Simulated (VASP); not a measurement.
Runs of VASP 6.6.1 on Ni. The structure is that of space group P6/mmm (No. 191), or close to it. The cells are those of the table. This isn't the form of Ni at room conditions, which is fcc.

```csv
task,cell,k mesh,cutoff (eV),gap on the mesh (eV),pressure (GPa)
single point,"a = 3.835, b = 3.835, c = 2.305 Å, angles 90.0, 90.0, 120.0°, 3 atoms",11 × 11 × 15,520,none,10.8
single point,"a = 4.037, b = 4.037, c = 2.426 Å, angles 90.0, 90.0, 120.0°, 3 atoms",11 × 11 × 15,520,none,-20.9
single point,"a = 3.888, b = 3.888, c = 2.336 Å, angles 90.0, 90.0, 120.0°, 3 atoms",12 × 12 × 18,520,none,-0.1
relaxation of cell and atoms,"relaxed from a = 3.954, b = 3.954, c = 2.424 Å, angles 90.0, 90.0, 120.0°, 3 atoms",9 × 9 × 13,600,none,0.0
single point,"a = 3.781, b = 3.781, c = 2.272 Å, angles 90.0, 90.0, 120.0°, 3 atoms",11 × 11 × 15,520,none,24.6
single point,"a = 3.939, b = 3.939, c = 2.367 Å, angles 90.0, 90.0, 120.0°, 3 atoms",11 × 11 × 15,520,none,(a)
single point,"a = 3.989, b = 3.989, c = 2.397 Å, angles 90.0, 90.0, 120.0°, 3 atoms",11 × 11 × 15,520,none,(b)
single point,"a = 3.888, b = 3.888, c = 2.336 Å, angles 90.0, 90.0, 120.0°, 3 atoms",9 × 9 × 13,520,none,-0.1
```

Alike in all rows: level LDA; potentials or basis VASP PAW LDA potentials, release 64 (Ni); no spin polarisation; smearing fermi-dirac 0.1 eV.

Task: Estimate the missing entries.

Result: (a) -8.8; (b) -15.6.

Caveats: the run has no spin polarisation; the cell stands under tension (at least some runs); the cell stands under pressure (at least some runs).

A gap of «none» marks levels without a gap at the run's occupations.

Wall times with 3 atoms in the input: LDA single point (7 runs), 93 s to 3.6 min each; LDA cell relaxation, 6.9 min. They ran on one MPI rank of Intel Xeon 8259CL. Launch command: `mpirun -np 1 vasp_std > vasp.out`. The times give a sense of scale, and aren't a controlled comparison. The hosts were shared, so the times are rough.
